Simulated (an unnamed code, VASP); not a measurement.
**Ti2Os in VASP and in the unnamed code**

INCAR

```
ALGO = Normal
EDIFF = 1E-7
EDIFFG = -0.04
ENCUT = 600
GGA = PE
IBRION = 2
ISIF = 3
ISMEAR = 0
LASPH = T
LCHARG = F
LREAL = F
LWAVE = F
NELM = 100
NSW = 90
PREC = Accurate
SIGMA = 0.1
```

Contents of KPOINTS:

```
k-points
0
Gamma
  6 6 6
```

The input POSCAR:

```
Ti2Os
1.0
    0.0000000000      2.7474842330      2.7474842330
    2.7474842330      0.0000000000      2.7474842330
    2.7474842330      2.7474842330      0.0000000000
Ti Os
2 1
Direct
    0.2500000000      0.2500000000      0.2500000000
    0.7500000000      0.7500000000      0.7500000000
    0.0000000000      0.0000000000      0.0000000000
```

Input for the unnamed code:

```yaml
crystal:
  lattice:
    - [0.0, 2.747484233, 2.747484233]
    - [2.747484233, 0.0, 2.747484233]
    - [2.747484233, 2.747484233, 0.0]
  atoms:
    - { symbol: Ti, position: [0.25, 0.25, 0.25] }
    - { symbol: Ti, position: [0.75, 0.75, 0.75] }
    - { symbol: Os, position: [0.0, 0.0, 0.0] }
basis:
  ecutwfc: 420
kpoints:
  mp_grid: { grid: [6, 6, 6] }
hamiltonian:
  xc: pbe
scf:
  occupations: { method: gaussian, width: 0.1 }
  lower_state_search: "off"
output:
  forces: true
  stress: true
  eigenvalues: true
relax:
  adjacent_minimum: "off"
  f_tol: 0.04
  max_steps: 70
  cell: { stress_tol: 0.4 }
```

Alike in both runs: task relaxation of cell and atoms; functional PBE; k mesh 6 × 6 × 6; occupations gaussian, width 0.1 eV; no spin polarisation.

|  | VASP | unnamed code |
| --- | --- | --- |
| version | VASP 6.6.1 | unnamed code |
| potentials or method | VASP PAW PBE potentials, release 64 (Ti_sv, Os), cutoff 600 eV | scalar-relativistic, plane waves, PAW |
| valence electrons in the cell | 32 | 40 |

```tsv
	VASP	unnamed code	unnamed code less VASP
gap on the k mesh at the Fermi level, each at its own relaxed structure (eV)	none	none	-
relaxed volume (Å³/atom)	18.36	18.37	+0.009
relaxed length of the cell vector where the two differ most in proportion (Å)	4.270	4.271	+0.0007
```

A gap of «none» marks a metal or a gap that the smearing closes. VASP's potentials hold 32 valence electrons a cell and the unnamed code's 40, so a difference there can come from the potentials and not from the codes.

Neither program's run includes spin-orbit coupling. Noted on VASP's run: the volume moved by over 15 %.

Run times:

|  | VASP | unnamed code |
| --- | --- | --- |
| wall time | not given | 9.4 s |
| run on | 1 core | 1 thread |
| processor | Intel Xeon 8259CL | Arm Neoverse V2 |
| launch command | `mpirun -np 1 vasp_std > vasp.out` | `dft run input.yaml --threads 1 --pin off --max-ram 2560MiB --backend cpu --events-out ev --progress --plain --runs-dir out` |

Each run was timed once on a host shared with other jobs, which can slow it. The unnamed code's time covers its whole relaxation, of 8 steps. The unnamed code was a development build.
